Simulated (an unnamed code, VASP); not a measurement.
One calculation of Al2O3, two programs

File POSCAR:

```
Al2O3
1.0
    2.3802500000      1.3742379782      4.3318666667
   -2.3802500000      1.3742379782      4.3318666667
    0.0000000000     -2.7484759565      4.3318666667
Al O
4 6
Direct
    0.3521600000      0.3521600000      0.3521600000
    0.1478400000      0.1478400000      0.1478400000
    0.6478400000      0.6478400000      0.6478400000
    0.8521600000      0.8521600000      0.8521600000
    0.5566800000      0.9433200000      0.2500000000
    0.2500000000      0.5566800000      0.9433200000
    0.9433200000      0.2500000000      0.5566800000
    0.4433200000      0.0566800000      0.7500000000
    0.7500000000      0.4433200000      0.0566800000
    0.0566800000      0.7500000000      0.4433200000
```

INCAR.step1

```
SYSTEM = Al2O3
PREC = Accurate
ENCUT = 600
ISMEAR = 0
SIGMA = 0.01
LREAL = .FALSE.
LASPH = .TRUE.
NELM = 100
GGA = PE
ALGO = Normal
EDIFF = 1E-4
LWAVE = .TRUE.
LCHARG = .FALSE.
```

INCAR.step2

```
SYSTEM = Al2O3
PREC = Accurate
ENCUT = 600
EDIFF = 1E-7
ISMEAR = 0
SIGMA = 0.01
LREAL = .FALSE.
LASPH = .TRUE.
NELM = 100
ALGO = Normal
ISIF = 3
LWAVE = .FALSE.
LCHARG = .FALSE.
METAGGA = R2SCAN
LMIXTAU = .TRUE.
IBRION = 2
NSW = 80
EDIFFG = -0.002
ISTART = 1
```

KPOINTS

```
regular mesh
0
G
  5 5 5
  0 0 0
```

Input for the unnamed code:

```yaml
crystal:
  lattice:
    - [2.38025, 1.3742379782, 4.3318666667]
    - [-2.38025, 1.3742379782, 4.3318666667]
    - [0.0, -2.7484759565, 4.3318666667]
  atoms:
    - { symbol: Al, position: [0.35216, 0.35216, 0.35216] }
    - { symbol: Al, position: [0.14784, 0.14784, 0.14784] }
    - { symbol: Al, position: [0.64784, 0.64784, 0.64784] }
    - { symbol: Al, position: [0.85216, 0.85216, 0.85216] }
    - { symbol: O, position: [0.55668, 0.94332, 0.25] }
    - { symbol: O, position: [0.25, 0.55668, 0.94332] }
    - { symbol: O, position: [0.94332, 0.25, 0.55668] }
    - { symbol: O, position: [0.44332, 0.05668, 0.75] }
    - { symbol: O, position: [0.75, 0.44332, 0.05668] }
    - { symbol: O, position: [0.05668, 0.75, 0.44332] }
scf:
  occupations: { method: fixed }
output:
  forces: true
  stress: true
hamiltonian:
  xc: r2scan
kpoints:
  mp_grid: { grid: [5, 5, 5] }
relax:
  f_tol: 0.002
  cell: { stress_tol: 0.02 }
```

Alike in both runs: task relaxation of cell and atoms; functional r2SCAN; k mesh 5 × 5 × 5; no spin polarisation.

|  | VASP | unnamed code |
| --- | --- | --- |
| version | VASP 6.6.1 | unnamed code |
| potentials or method | VASP PAW PBE potentials, release 64 (Al, O) | scalar-relativistic, plane waves, PAW |
| plane-wave cutoff (eV) | 600 | 500 |
| occupations | gaussian, width 0.01 eV | fixed |
| valence electrons in the cell | 48 | 48 |

|  | VASP | unnamed code | unnamed code less VASP |
| --- | --- | --- | --- |
| relaxed volume (Å³/atom) | 8.47 | 8.50 | +0.027 |
| relaxed length of the cell vector where the two differ most in proportion (Å) | 5.124 | 5.130 | +0.0059 |

VASP's potentials were made for PBE, not for r2SCAN.

Cost of the runs:

|  | unnamed code | VASP |
| --- | --- | --- |
| wall time | 10 s | not given |
| run on | 8 threads | 1 core |
| processor | Arm Neoverse N1 | Intel Xeon 6975P-C (Granite Rapids) |
| launch command | `dft run input.yaml --threads 8 --pin off --max-ram 20480MiB --backend cpu --events-out ev --progress --plain --runs-dir out` | `mpirun -np 1 vasp_std > vasp.out` |

Each run was timed once on a shared host, so it is rough. The unnamed code's time covers its whole relaxation, of 6 steps. The unnamed code was a development build.
